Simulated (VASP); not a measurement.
GaN, 4 atoms in the cell. It takes space group P6_3mc (No. 186, hexagonal). The conventional cell has a = 3.218 Å, b = 3.218 Å, c = 5.243 Å, α = 90.00°, β = 90.00°, γ = 120.00°. Within 2.6 Å of Ga (site symmetry 3m) lie 4 N at 1.97 to 1.98 Å. Within 2.6 Å of N (site symmetry 3m) lie 4 Ga at 1.97 to 1.98 Å. 

```yaml
Program: VASP 6.6.1
Task: single point
Functional: PBE
Potentials_or_basis: VASP PAW PBE potentials, release 64 (Ga_d, N)
Cutoff: 600 eV
k_mesh: 6 × 6 × 4
Occupations: gaussian, width 0.01 eV
Spin: no spin polarisation
Dipole_correction: no
Further_INCAR_settings: ALGO = Normal; EDIFF = 1e-06; NBANDS = 26
```

Potentials or basis: VASP PAW PBE potentials, release 64 (Ga_d, N).

Launch:

```console
$ cat potpaw_PBE.64/Ga_d/POTCAR potpaw_PBE.64/N/POTCAR > POTCAR
$ mpirun -np 1 vasp_std > vasp.out
```

Hardware: 1 thread of Intel(R) Xeon(R) Processor (Emerald Rapids), on a shared host.

Estimate the wall time of this run.

Run time: 35 s on 1 thread of Intel(R) Xeon(R) Processor (Emerald Rapids), on a shared host, peak memory 0.18 GiB. Counts: scf iterations 15, k points 21.
